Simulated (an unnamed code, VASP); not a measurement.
Two plane-wave programs on Cu2O

File POSCAR:

```
Cu2O
1.0
    4.1186978892      0.0000000000      0.0000000000
    0.0000000000      4.1186978892      0.0000000000
    0.0000000000      0.0000000000      4.4683575098
Cu O
4 2
Direct
    0.2500000000      0.2500000000      0.7500000000
    0.7500000000      0.2500000000      0.2500000000
    0.2500000000      0.7500000000      0.2500000000
    0.7500000000      0.7500000000      0.7500000000
    0.5000000000      0.5000000000      0.5000000000
    0.0000000000      0.0000000000      0.0000000000
```

File INCAR.step1:

```
SYSTEM = Cu2O
PREC     = Accurate       ! precision mode
ENCUT    = 660            ! plane-wave cutoff, eV
ISMEAR   = 0              ! smearing method
SIGMA    = 0.01           ! smearing width, eV
LREAL    = .False.        ! projectors in reciprocal space
LASPH    = .True.         ! aspherical terms in the spheres
NELM     = 120            ! most SCF steps
NBANDS   = 37             ! bands
GGA      = PE             ! functional
ALGO     = Normal         ! electronic algorithm
EDIFF    = 1E-5           ! SCF threshold, eV
LWAVE    = .True.         ! write WAVECAR
LCHARG   = .False.        ! write CHGCAR
GGA_COMPAT= .False.
```

File INCAR.step2:

```
SYSTEM = Cu2O
PREC     = Accurate       ! precision mode
ENCUT    = 660            ! plane-wave cutoff, eV
EDIFF    = 1E-6           ! SCF threshold, eV
ISMEAR   = 0              ! smearing method
SIGMA    = 0.01           ! smearing width, eV
LREAL    = .False.        ! projectors in reciprocal space
LASPH    = .True.         ! aspherical terms in the spheres
NELM     = 120            ! most SCF steps
ALGO     = Normal         ! electronic algorithm
ISIF     = 2              ! what is computed and relaxed
LWAVE    = .False.        ! write WAVECAR
LCHARG   = .True.         ! write CHGCAR
METAGGA  = R2SCAN         ! meta-GGA
LMIXTAU  = .True.       
LELF     = .True.         ! ELF
LVHAR    = .True.       
NBANDS   = 37             ! bands
ISTART   = 1            
GGA_COMPAT= .False.
```

File KPOINTS:

```
Automatic mesh
0
Gamma
  6 6 6
  0 0 0
```

Input for the unnamed code:

```yaml
crystal:
  lattice:
    - [4.1186978892, 0.0, 0.0]
    - [0.0, 4.1186978892, 0.0]
    - [0.0, 0.0, 4.4683575098]
  atoms:
    - { symbol: Cu, position: [0.25, 0.25, 0.75] }
    - { symbol: Cu, position: [0.75, 0.25, 0.25] }
    - { symbol: Cu, position: [0.25, 0.75, 0.25] }
    - { symbol: Cu, position: [0.75, 0.75, 0.75] }
    - { symbol: O, position: [0.5, 0.5, 0.5] }
    - { symbol: O, position: [0.0, 0.0, 0.0] }
kpoints:
  mp_grid: { grid: [6, 6, 6] }
  band_path:
    path: [[0.0, 0.0, 0.0], [0.0, 0.5, 0.0], [0.5, 0.5, 0.0], [0.5, 0.5, 0.5]]
    npoints: 1
hamiltonian:
  xc: r2scan
scf:
  occupations: { method: fixed }
  n_extra_bands: 5
output:
  forces: true
  stress: true
  eigenvalues: true
```

Change from the starting cell: epitaxial_xy strain -3.0%.

Alike in both runs: task single point; functional r2SCAN; k mesh 6 × 6 × 6; no spin polarisation.

```csv
,VASP,unnamed code
version,VASP 6.6.1,unnamed code
potentials or method,"VASP PAW PBE potentials, release 64 (Cu, O)","plane waves, PAW"
plane-wave cutoff (eV),660,500
occupations,"gaussian, width 0.01 eV",fixed
valence electrons in the cell,56,88
```

VASP gave:

| Item | Value |
| --- | --- |
| gap on the k mesh at the Fermi level (eV) | 0.72 |
| pressure (GPa) | 1.9 |
| traceless stress, the component that is largest in VASP (GPa) | -0.90 |

Question: Which values does the unnamed code return?

Answer: gap on the k mesh at the Fermi level (eV): 0.73; pressure (GPa): 1.0; traceless stress, the component that is largest in VASP (GPa): -0.95.

VASP's potentials were made for PBE, not for r2SCAN. VASP's potentials hold 56 valence electrons a cell and the unnamed code's 88, so a difference there can come from the potentials and not from the codes.

How long it took:

|  | unnamed code | VASP |
| --- | --- | --- |
| wall time | 8.1 s | not given |
| run on | 2 threads | 1 core |
| processor | AMD EPYC 7R13 (Zen 3) | Intel Xeon 8259CL |
| launch command | `dft run input.yaml --threads 2 --pin off --max-ram 20275MiB --backend cpu --events-out ev --progress --plain --runs-dir out` | `mpirun -np 1 vasp_std > vasp.out` |

Each time is that of a single run on a shared host, so it is rough. A run may also have computed things that aren't shown. The unnamed code was a development build. These times show the scale of the cost.
